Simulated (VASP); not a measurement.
CsH (wurtzite type): electric field gradients with PBE

Crystal: CsH (wurtzite type).

```
Cs H
1.0
     5.34254    0.00000    0.00000
    -2.67127    4.62678    0.00000
     0.00000    0.00000    6.41277
Cs H
2 2
Cartesian
  0.0000 3.0845 -0.3975
  2.6713 1.5423 2.8088
  0.0000 3.0845 2.8088
  2.6713 1.5423 6.0151
```

```json
{
 "Program": "VASP 6.6.1",
 "Task": "electric field gradients",
 "Functional": "PBE",
 "Potentials or basis": "VASP PAW PBE potentials, release 64 (Cs_sv, H)",
 "Cutoff": "520 eV",
 "k mesh": "12 × 12 × 6",
 "Occupations": "fermi-dirac, width 0.05 eV",
 "Spin": "no spin polarisation",
 "Dipole correction": "no",
 "Further INCAR settings": "ALGO = Normal; EDIFF = 1e-08; NBANDS = 18"
}
```

```
Pressure               : 0.0 GPa
Band gap on the k mesh : 2.96 eV, indirect (least direct gap 3.09 eV)
```

Levels at points of the mesh, in eV from the valence-band top:
| k point | band 8 | band 9 | band 10 | band 11 | band 12 | band 13 |
| --- | --- | --- | --- | --- | --- | --- |
| (0.00, 0.00, 0.00) | -7.73 | -1.28 | -0.75 | 4.21 | 4.50 | 4.50 |
| (0.50, 0.00, 0.00) | -7.86 | -0.55 | -0.42 | 3.04 | 3.94 | 4.59 |
| (0.00, 0.00, 0.50) | -7.98 | -0.59 | -0.59 | 4.21 | 4.21 | 4.29 |
| (0.50, 0.00, 0.50) | -7.82 | -0.08 | -0.08 | 3.01 | 3.01 | 4.86 |

Electric field gradients, principal values (V/Å²):
```tsv
atom	least	middle	greatest (by size)
1 Cs	5.595	5.596	-11.191
2 Cs	5.595	5.596	-11.191
3 H	0.016	0.017	-0.032
4 H	0.016	0.017	-0.032
```

Wall time 2.8 min on 1 thread of Intel(R) Xeon(R) Platinum 8488C (Sapphire Rapids), on a shared host, peak memory 0.37 GiB.

Caveat: without QUAD_EFG the Cq values of the log hold for a quadrupole moment of 1 mb, not for the nuclei; spin-orbit coupling is left out, which moves the levels of the heavy elements. A k mesh can miss the band edges.
